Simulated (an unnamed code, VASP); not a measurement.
One calculation of Ta4N3, two programs

```xyz
14
Lattice="-4.3571 0.0000 0.0000 0.0000 -4.3571 0.0000 -1.3071 0.0000 8.5454" Properties=species:S:1:pos:R:3 pbc="T T T"
Ta   -2.1786    0.0000    5.2947
Ta    0.0000   -2.1786    1.0220
Ta    0.0000    0.0000    7.5229
Ta   -2.1786   -2.1786    3.2503
Ta   -2.1786    0.0000    1.0220
Ta    0.0000   -2.1786    5.2947
Ta   -2.1786   -2.1786    7.3391
Ta   -4.3571   -4.3571    3.0665
N    -2.1786   -4.3571    3.1584
N     0.0000   -2.1786    7.4310
N     0.0000    0.0000    5.2947
N    -2.1786   -2.1786    1.0220
N    -4.3571   -2.1786    3.1584
N    -2.1786    0.0000    7.4310
```

Alike in both runs: task single point; functional PBEsol; k mesh 9 × 9 × 5; occupations gaussian, width 0.15 eV; no spin polarisation.

|  | VASP | unnamed code |
| --- | --- | --- |
| version | VASP 6.6.1 | unnamed code |
| potentials or method | VASP PAW PBE potentials, release 64 (Ta_pv, N) | scalar-relativistic, plane waves, PAW |
| plane-wave cutoff (eV) | 520 | 420 |
| valence electrons in the cell | 118 | 134 |

The unnamed code gave:

```
gap on the k mesh at the Fermi level (eV)                     : none
pressure (GPa)                                                : 9.4
traceless stress, the component that is largest in VASP (GPa) : 21.89
rms of the force components (eV/Å)                            : 2.249
```

Question: Estimate VASP's values.

Answer: gap on the k mesh at the Fermi level (eV): none; pressure (GPa): 10.3; traceless stress, the component that is largest in VASP (GPa): 22.10; rms of the force components (eV/Å): 2.276.

VASP's potentials were made for PBE, not for PBEsol. Atom by atom the forces differ by 0.030 eV/Å (rms over components). A gap of «none» marks a metal or a gap that the smearing closes. With one functional, cell and mesh, what is left measures potentials, basis and numerics. VASP's potentials hold 118 valence electrons a cell and the unnamed code's 134, so a difference there can come from the potentials and not from the codes.

Spin-orbit coupling is off throughout.

Cost of the runs:

- unnamed code: 26 s of wall time on 2 threads of an AMD EPYC 9R45 (Zen 5), started by `dft run input.yaml --threads 2 --pin off --max-ram 5120MiB --backend cpu --events-out ev --progress --plain --runs-dir out`.

Each time is that of a single run on a host shared with other jobs, which can slow it. A time includes anything else that the run computed. The unnamed code was a development build. These times show the scale of the cost.
